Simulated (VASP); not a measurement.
# TaN (Pm-3m) in VASP: a series of runs

TaN is run at these levels: r2SCANh, HF, PBE; tasks: single point.

Everything below comes from runs of VASP 6.6.1. Logs are shortened: lines on timing, memory, paths and dates and some standing lists are left out, and cuts for length are marked.

### 1 The cell of the first run

It takes space group Pm-3m (No. 221, cubic). The conventional cell has a = 2.732 Å, b = 2.732 Å, c = 2.732 Å, α = 90.00°, β = 90.00°, γ = 90.00°. Within 3.1 Å of Ta (site symmetry m-3m) lie 8 N at 2.37 Å and 6 Ta at 2.73 Å. Within 3.1 Å of N (site symmetry m-3m) lie 8 Ta at 2.37 Å and 6 N at 2.73 Å.

### 2 Single point, r2SCANh

Contents of POSCAR:

```
TaN
1.0
    2.7323076900      0.0000000000      0.0000000000
    0.0000000000      2.7323076900      0.0000000000
    0.0000000000      0.0000000000      2.7323076900
Ta N
1 1
Direct
    0.0000000000      0.0000000000      0.0000000000
    0.5000000000      0.5000000000      0.5000000000
```

Contents of INCAR.step1:

```
ALGO = Normal
EDIFF = 1E-5
ENCUT = 520
GGA = PE
ISIF = 2
ISMEAR = -1
LASPH = True
LREAL = False
LWAVE = True
NBANDS = 15
NELM = 60
PREC = Accurate
SIGMA = 0.05
```

Contents of INCAR.step2:

```
AEXX = 0.1
ALGO = Normal
EDIFF = 1E-6
ENCUT = 520
ISIF = 2
ISMEAR = -1
ISTART = 1
LASPH = True
LCHARG = True
LELF = True
LHFCALC = True
LMIXTAU = True
LREAL = False
LVHAR = True
LWAVE = False
METAGGA = R2SCAN
NBANDS = 15
NELM = 60
PREC = Accurate
PRECFOCK = Normal
SIGMA = 0.05
```

Contents of KPOINTS:

```
k-points
0
Gamma
  5 5 5
```

Potentials or basis: VASP PAW PBE potentials, release 64 (Ta_pv, N).

The run is started by

```
$ cat potpaw_PBE.64/Ta_pv/POTCAR potpaw_PBE.64/N/POTCAR > POTCAR
$ cp INCAR.step1 INCAR
$ mpirun -np 1 vasp_std > vasp.out
$ cp INCAR.step2 INCAR
$ mpirun -np 1 vasp_std > vasp.out
```

OUTCAR:

```text
AEXX = 0.1
   EDIFF = 1E-6
   ENCUT = 520
   ISIF = 2
   ISMEAR = -1
   ISTART = 1
   LASPH = True
   LHFCALC = True
   LREAL = False
   METAGGA = R2SCAN
   NELM = 60
   PREC = Accurate
   PRECFOCK = Normal

 ion  position               nearest neighbor table
   1  0.000  0.000  0.000-   2 2.37   2 2.37   2 2.37   2 2.37   2 2.37   2 2.37   2 2.37   2 2.37

   2  0.500  0.500  0.500-   1 2.37   1 2.37   1 2.37   1 2.37   1 2.37   1 2.37   1 2.37   1 2.37

  LATTYP: Found a simple cubic cell.
 ALAT       =     2.7323076900

  Lattice vectors:

 A1 = (   2.7323076900,   0.0000000000,   0.0000000000)
 A2 = (   0.0000000000,   2.7323076900,   0.0000000000)
 A3 = (   0.0000000000,   0.0000000000,   2.7323076900)

Analysis of symmetry for initial positions (statically):
=====================================================================
 Subroutine PRICEL returns:
 Original cell was already a primitive cell.

 Routine SETGRP: Setting up the symmetry group for a
 simple cubic supercell.

 Subroutine GETGRP returns: Found 48 space group operations
 (whereof 48 operations were pure point group operations)
 out of a pool of 48 trial point group operations.

The static configuration has the point symmetry O_h .

Analysis of symmetry for dynamics (positions and initial velocities):
=====================================================================
 Subroutine PRICEL returns:
 Original cell was already a primitive cell.

 Routine SETGRP: Setting up the symmetry group for a
 simple cubic supercell.

 Subroutine GETGRP returns: Found 48 space group operations
 (whereof 48 operations were pure point group operations)
 out of a pool of 48 trial point group operations.

The dynamic configuration has the point symmetry O_h .

 Subroutine INISYM returns: Found 48 space group operations
 (whereof 48 operations are pure point group operations),
 and found     1 'primitive' translations

----------------------------------------------------------------------------------------

                                     Primitive cell

  volume of cell :      20.3981

  direct lattice vectors                    reciprocal lattice vectors
     2.732307690  0.000000000  0.000000000     0.365990991  0.000000000  0.000000000
     0.000000000  2.732307690  0.000000000     0.000000000  0.365990991  0.000000000
     0.000000000  0.000000000  2.732307690     0.000000000  0.000000000  0.365990991

  length of vectors
     2.732307690  2.732307690  2.732307690     0.365990991  0.365990991  0.365990991

  position of ions in fractional coordinates (direct lattice)
     0.000000000  0.000000000  0.000000000
     0.500000000  0.500000000  0.500000000

  ion indices of the primitive-cell ions
   primitive index   ion index
                 1           1
                 2           2

----------------------------------------------------------------------------------------

 KPOINTS: k-points

Automatic generation of k-mesh.
 Grid dimensions read from file:
 generate k-points for:    5    5    5

 Generating k-lattice:

  Cartesian coordinates                     Fractional coordinates (reciprocal lattice)
     0.073198198  0.000000000  0.000000000     0.200000000  0.000000000  0.000000000
     0.000000000  0.073198198  0.000000000     0.000000000  0.200000000  0.000000000
     0.000000000  0.000000000  0.073198198     0.000000000  0.000000000  0.200000000

  Length of vectors
     0.073198198  0.073198198  0.073198198

  Shift w.r.t. Gamma in fractional coordinates (k-lattice)
     0.000000000  0.000000000  0.000000000

 Subroutine IBZKPT returns following result:
 ===========================================

 Found     10 irreducible k-points:

 Following reciprocal coordinates:
            Coordinates               Weight
  0.000000  0.000000  0.000000      1.000000
  0.200000  0.000000  0.000000      6.000000
  0.400000  0.000000  0.000000      6.000000
  0.200000  0.200000  0.000000     12.000000
  0.400000  0.200000  0.000000     24.000000
  0.400000  0.400000  0.000000     12.000000
  0.200000  0.200000  0.200000      8.000000
  0.400000  0.200000  0.200000     24.000000
  0.400000  0.400000  0.200000     24.000000
  0.400000  0.400000  0.400000      8.000000
   k-points           NKPTS =     10   k-points in BZ     NKDIM =    125   number of bands    NBANDS=     15
   number of dos      NEDOS =    301   number of ions     NIONS =      2
   total plane-waves  NPLWV =   8000
   dimension x,y,z NGX =    20 NGY =   20 NGZ =   20
   dimension x,y,z NGXF=    40 NGYF=   40 NGZF=   40
   ions per type =               1   1
   NGX,Y,Z   is equivalent  to a cutoff of  12.17, 12.17, 12.17 a.u.
   NGXF,Y,Z  is equivalent  to a cutoff of  24.34, 24.34, 24.34 a.u.
 SYSTEM =  unknown system
   PREC   = accura    normal or accurate (medium, high low for compatibility)
   ISTART =      1    job   : 0-new  1-cont  2-samecut
   ICHARG =      0    charge: 1-file 2-atom 10-const
   ISPIN  =      1    spin polarized calculation?
   LNONCOLLINEAR =      F non collinear calculations
   LSORBIT =      F    spin-orbit coupling
   LASPH  =      T    aspherical Exc in radial PAW
   ENCUT  =  520.0 eV  38.22 Ry    6.18 a.u.   5.08  5.08  5.08*2*pi/ulx,y,z
   NELM   =     60;   NELMIN=  2; NELMDL=  0     # of ELM steps
   EDIFF  = 0.1E-05   stopping-criterion for ELM
   LREAL  =      F    real-space projection
   EDIFFG = 0.1E-04   stopping-criterion for IOM
   NSW    =      0    number of steps for IOM
   IBRION =     -1    ionic relax: 0-MD 1-quasi-New 2-CG
   NFREE  =      0    steps in history (QN), initial steepest desc. (CG)
   ISIF   =      2    stress and relaxation
   ISYM   =      3    0-nonsym 1-usesym 2-fastsym
   POTIM  = 0.5000    time-step for ionic-motion
   TEBEG  =    0.0;   TEEND  =   0.0 temperature during run
   PSTRESS=    0.0 pullay stress
   NELECT =      16.0000    total number of electrons
   NUPDOWN=      -1.0000    fix difference up-down
   EMIN   =  10.00;   EMAX   =-10.00  energy-range for DOS
   EFERMI =   0.00;   METHOD = LEGACY
   ISMEAR =    -1;   SIGMA  =   0.05  broadening in eV -4-tet -1-fermi 0-gaus
   EFERMI_NEDOS =   21; number of points for ismear=-14 and -15
   IALGO  =     38    algorithm
   IMIX   =      1    mixing-type and parameters
     AMIX     =   0.40;   BMIX     =  1.00
     AMIX_MAG =   1.60;   BMIX_MAG =  1.00
  volume/ion in A,a.u.               =      10.20        68.83
  Fermi-wavevector in a.u.,A,eV,Ry     =   1.509797  2.853103 31.014303  2.279487
  Thomas-Fermi vector in A             =   2.620072
   LORBIT       =      0    0 simple, 1 ext, 2 COOP (PROOUT), +10 PAW based schemes
   METAGGA = R2SCAN    functional components
   LHFCALC =     T    Hartree Fock is set to
   PRECFOCK=normal    Normal, Fast or Accurate (Low or Medium for compatibility)
   ENCUT4O =  -1.0   cutoff for four orbital integrals eV
   NKREDX  =     1    reduce k-point grid by
   NKREDY  =     1    reduce k-point grid by
   NKREDZ  =     1    reduce k-point grid by
   AEXX    =    0.1000 exact exchange contribution
   HFSCREEN=    0.0000 screening length (either q_TF or 0.3 A-1)
   HFSCREENC=   0.0000 screening length for correlation (either q_TF or 0.3 A-1)
   ENCUTFOCK=  -1.0 apply spherical cutoff to Coloumb kernel
   IVDW    =     0    specifies the selected vdW correction
   LEPSILON=     F    determine dielectric tensor
   LRPA    =     F    only Hartree local field effects (RPA)
 non-spin polarized calculation
  energy-cutoff  :      520.00
  volume of cell :       20.40
 maximum number of plane-waves:       558
  NGX = 16; NGY = 16; NGZ = 16

 number of electron      16.0000010 magnetization

 Free energy of the ion-electron system (eV)
  ---------------------------------------------------
  ext. energy  EPLUGINS =         0.00000000
  ---------------------------------------------------
  free energy    TOTEN  =       -57.28556002 eV

  energy without entropy =      -57.27375381  energy(sigma->0) =      -57.27965692

 E-fermi :   8.0833     XC(G=0): -13.4397

 val. band max:        8.0578458848   @ k =   0.2000   0.2000   0.2000
 cond. band min:       9.2378099577   @ k =   0.2000   0.2000   0.0000
 fundamental gap:      1.1799640729
 Fermi energy:         8.0833198864

 k-point     1 :       0.0000    0.0000    0.0000
  band No.  band energies     occupation
      1     -28.0149      2.00000
      2     -28.0149      2.00000
      3     -28.0149      2.00000
      4     -10.9899      2.00000
      5       3.8363      2.00000
      6       3.8363      2.00000
      7       6.1086      2.00000
      8       6.1086      2.00000
      9       6.1086      2.00000
     10      12.6127      0.00000
     11      14.1692      0.00000
     12      14.1693      0.00000
     13      14.1693      0.00000
     14      21.1548      0.00000
     15      28.4674      0.00000

 k-point     2 :       0.2000    0.0000    0.0000
  band No.  band energies     occupation
      1     -28.5496      2.00000
      2     -27.9667      2.00000
      3     -27.9667      2.00000
      4     -10.1693      2.00000
      5       2.0650      2.00000
      6       4.2138      2.00000
      7       5.3658      2.00000
      8       5.3658      2.00000
      9       7.6260      1.99979
     10      14.3869      0.00000
     11      14.6123      0.00000
     12      14.6123      0.00000
     13      14.7062      0.00000
     14      21.1548      0.00000
     15      24.2706      0.00000
[... 113 lines left out ...]
      3     -28.2369      2.00000
      4      -8.2753      2.00000
      5       1.0144      2.00000
      6       1.4692      2.00000
      7       3.9191      2.00000
      8       7.9267      1.91637
      9      11.5191      0.00000
     10      12.1073      0.00000
     11      14.7317      0.00000
     12      15.4621      0.00000
     13      19.5726      0.00000
     14      21.1560      0.00000
     15      24.5094      0.00000

 k-point    10 :       0.4000    0.4000    0.4000
  band No.  band energies     occupation
      1     -28.9424      2.00000
      2     -28.9137      2.00000
      3     -28.9137      2.00000
      4      -7.4217      2.00000
      5      -0.0743      2.00000
      6      -0.0743      2.00000
      7       1.1534      2.00000
      8      13.1950      0.00000
      9      13.5306      0.00000
     10      13.5306      0.00000
     11      16.3033      0.00000
     12      16.3033      0.00000
     13      18.8604      0.00000
     14      21.1553      0.00000
     15      22.4725      0.00000

------------------------ aborting loop because EDIFF is reached ----------------------------------------

  FORCE on cell =-STRESS in cart. coord.  units (eV):
  Direction    XX          YY          ZZ          XY          YZ          ZX
  --------------------------------------------------------------------------------------
  -------------------------------------------------------------------------------------
  Total        0.1981481      0.1981481      0.1981481     -0.0000000     -0.0000000      0.0000000
  in kB       15.5636551     15.5636551     15.5636551     -0.0000000     -0.0000000      0.0000000
  external PRESSURE =      15.5636551 kB  Pullay stress =       0.0000000 kB

 VOLUME and BASIS-vectors are now :
 -----------------------------------------------------------------------------
  energy-cutoff  :      520.00
  volume of cell :       20.40
      direct lattice vectors                 reciprocal lattice vectors
     2.732307690  0.000000000  0.000000000     0.365990991  0.000000000  0.000000000
     0.000000000  2.732307690  0.000000000     0.000000000  0.365990991  0.000000000
     0.000000000  0.000000000  2.732307690     0.000000000  0.000000000  0.365990991

 POSITION                                       TOTAL-FORCE (eV/Angst)
 -----------------------------------------------------------------------------------
      0.00000      0.00000      0.00000         0.000000      0.000000      0.000000
      1.36615      1.36615      1.36615         0.000000      0.000000      0.000000
 -----------------------------------------------------------------------------------
    total drift:                               -0.000002     -0.000000      0.000000

  FREE ENERGIE OF THE ION-ELECTRON SYSTEM (eV)
  ---------------------------------------------------
  free  energy   TOTEN  =       -57.2855600250 eV

  energy  without entropy=      -57.2737538115  energy(sigma->0) =      -57.27965692
```

Wall time 7.5 min (1 thread of Intel Xeon 8259CL, shared host); peak memory 0.14 GiB.

What came out:

```
Free energy            : -57.2856 eV
Pressure               : 1.6 GPa
Band gap on the k mesh : zero (bands 8 and 9 overlap by 7.09 eV)
```

Caveat: the k points lie up to 0.46 Å⁻¹ apart, too coarse for converged energies and pressures of a metal; the PAW data sets were made with another functional, which shifts forces and pressure a little; spin-orbit coupling is left out, which moves the levels of the heavy elements.

### 3 Single point, HF

POSCAR is that of step 2.

Contents of INCAR.step1:

```
SYSTEM = TaN
PREC     = Accurate       ! precision mode
ENCUT    = 520            ! plane-wave cutoff, eV
EDIFF    = 1E-5           ! SCF threshold, eV
ISMEAR   = -1             ! smearing method
SIGMA    = 0.05           ! smearing width, eV
LREAL    = .FALSE.        ! projectors in reciprocal space
LASPH    = .TRUE.         ! aspherical terms in the spheres
NELM     = 80             ! most SCF steps
ALGO     = Normal         ! electronic algorithm
ISIF     = 2              ! what is computed and relaxed
LWAVE    = .TRUE.         ! write WAVECAR
LCHARG   = .FALSE.        ! write CHGCAR
NBANDS   = 15             ! bands
GGA      = PE             ! functional
```

Contents of INCAR.step2:

```
SYSTEM = TaN
PREC     = Accurate       ! precision mode
ENCUT    = 520            ! plane-wave cutoff, eV
EDIFF    = 1E-6           ! SCF threshold, eV
ISMEAR   = -1             ! smearing method
SIGMA    = 0.05           ! smearing width, eV
LREAL    = .FALSE.        ! projectors in reciprocal space
LASPH    = .TRUE.         ! aspherical terms in the spheres
NELM     = 80             ! most SCF steps
ALGO     = Normal         ! electronic algorithm
ISIF     = 2              ! what is computed and relaxed
LWAVE    = .FALSE.        ! write WAVECAR
LCHARG   = .FALSE.        ! write CHGCAR
GGA      = PE             ! functional
LHFCALC  = .TRUE.         ! exact exchange
AEXX     = 1.0            ! exact-exchange fraction
ALDAC    = 0.0          
AGGAC    = 0.0          
PRECFOCK = Normal       
NBANDS   = 15             ! bands
ISTART   = 1
```

Contents of KPOINTS:

```
regular mesh
0
G
  5 5 5
  0 0 0
```

Potentials or basis: VASP PAW PBE potentials, release 64 (Ta_pv, N).

The run is started by

```
$ cat potpaw_PBE.64/Ta_pv/POTCAR potpaw_PBE.64/N/POTCAR > POTCAR
$ cp INCAR.step1 INCAR
$ mpirun -np 1 vasp_std > vasp.out
$ cp INCAR.step2 INCAR
$ mpirun -np 1 vasp_std > vasp.out
```

Wall time 19 min (1 thread of Intel Xeon 8259CL, shared host); peak memory 0.14 GiB.

It converged, with:

```
Free energy            : -39.2131 eV
Pressure               : 3.1 GPa
Band gap on the k mesh : zero (bands 8 and 9 overlap by 13.45 eV)
```

Levels at points of the mesh, in eV from the Fermi level:
| k point | band 5 | band 6 | band 7 | band 8 | band 9 | band 10 | band 11 | band 12 |
| --- | --- | --- | --- | --- | --- | --- | --- | --- |
| (0.00, 0.00, 0.00) | -8.78 | -8.39 | -6.19 | -6.14 | -6.10 | 8.30 | 10.14 | 10.15 |

Caveat: the k points lie up to 0.46 Å⁻¹ apart, too coarse for converged energies and pressures of a metal; the PAW data sets were made with another functional, which shifts forces and pressure a little; spin-orbit coupling is left out, which moves the levels of the heavy elements.

### 4 Single point, PBE

Contents of INCAR:

```
SYSTEM = TaN
ALGO = Normal
EDIFF = 1E-6
ENCUT = 600
GGA = PE
GGA_COMPAT = .False.
ISIF = 2
ISMEAR = -1
LASPH = .True.
LCHARG = .False.
LREAL = .False.
LWAVE = .False.
NBANDS = 15
NELM = 120
PREC = Accurate
SIGMA = 0.04
```

Contents of KPOINTS:

```
k-points
0
Gamma
  6 6 6
  0 0 0
```

POSCAR is that of step 3.

The run is started by

```
$ cat potpaw_PBE.64/Ta_pv/POTCAR potpaw_PBE.64/N/POTCAR > POTCAR
$ mpirun -np 1 vasp_std > vasp.out
```

It used 5.7 s of CPU time on 1 thread of Intel Xeon 8481C, with other jobs on the host.

Results (log left out):

| Property | Result |
| --- | --- |
| Free energy | -20.9781 eV |
| Pressure | 5.6 GPa |
| Band gap on the k mesh | zero (bands 8 and 9 overlap by 8.94 eV) |

Levels at points of the mesh, in eV from the Fermi level:
```tsv
k point	band 5	band 6	band 7	band 8	band 9	band 10	band 11	band 12
(0.00, 0.00, 0.00)	-4.82	-4.82	-2.63	-2.63	-2.63	2.53	4.05	4.05
(0.50, 0.00, 0.00)	-9.99	-4.59	-4.59	-3.60	3.99	4.65	5.41	5.41
(0.50, 0.50, 0.00)	-5.89	-5.89	-3.68	-1.98	0.79	0.79	0.90	7.00
(0.50, 0.50, 0.50)	-9.08	-9.08	-9.08	6.31	6.31	6.31	7.30	7.30
```

Caveat: the k points lie up to 0.38 Å⁻¹ apart, too coarse for converged energies and pressures of a metal; spin-orbit coupling is left out, which moves the levels of the heavy elements.

### 5 Overview

```csv
level,k mesh,cutoff (eV),smearing,grid for exact exchange (PRECFOCK),share of exact exchange,gap on the mesh (eV),pressure (GPa)
r2SCANh,5 × 5 × 5,520,fermi-dirac 0.05 eV,Normal,0.1,none,1.6
HF,5 × 5 × 5,520,fermi-dirac 0.05 eV,Normal,1,none,3.1
PBE,6 × 6 × 6,600,fermi-dirac 0.04 eV,-,-,none,5.6
```

Alike in all rows: task single point; potentials or basis VASP PAW PBE potentials, release 64 (Ta_pv, N); no spin polarisation; cell as given.

Caveats: all runs use coarse meshes; spin-orbit coupling is left out, which moves the levels of the heavy elements; the PAW data sets were made with another functional, which shifts forces and pressure a little (at least some runs).

Absolute energies hang on the potentials; compare differences alone.

The gap in the log of VASP goes by the Fermi energy; the results here count the filled bands.